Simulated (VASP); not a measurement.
Input of a VASP 6.6.1 run:

INCAR

```
ALGO = Normal
EDIFF = 1E-7
ENCUT = 520
ISIF = 2
ISMEAR = 0
LASPH = True
LCHARG = False
LREAL = False
LWAVE = False
NBANDS = 9
NELM = 100
PREC = Accurate
SIGMA = 0.15
```

File KPOINTS:

```
k-points
0
Gamma
  16 16 16
```

Contents of POSCAR:

```
Se
1.0
    2.8948799106      0.0000000000      0.0000000000
    0.0000000000      2.8948799106      0.0000000000
    0.0000000000      0.0000000000      2.7684045747
Se
1
Direct
    0.0000000000      0.0000000000      0.0000000000
```

Potentials or basis: VASP PAW LDA potentials, release 64 (Se).

Run with:

```console
$ cat potpaw_LDA.64/Se/POTCAR > POTCAR
$ mpirun -np 1 vasp_std > vasp.out
```

Question: Estimate the pressure.

Answer: -5.9 GPa.

Question: Estimate the band gap on the k mesh.

Answer: Zero (bands 3 and 4 overlap by 5.62 eV).

Stress tensor (GPa, compression positive):
```
-6.57  0.00  0.00
 0.00 -6.57  0.00
 0.00  0.00 -4.55
```

Caveat: the cell differs from its parent crystal (strain +0.030 along x and y, -0.015 along z); the cell stands under tension.

Timing: the LDA single point behind this needed 28 s of wall time on one MPI rank of Intel Xeon 8481C. The host was shared with other jobs, which can slow a run.
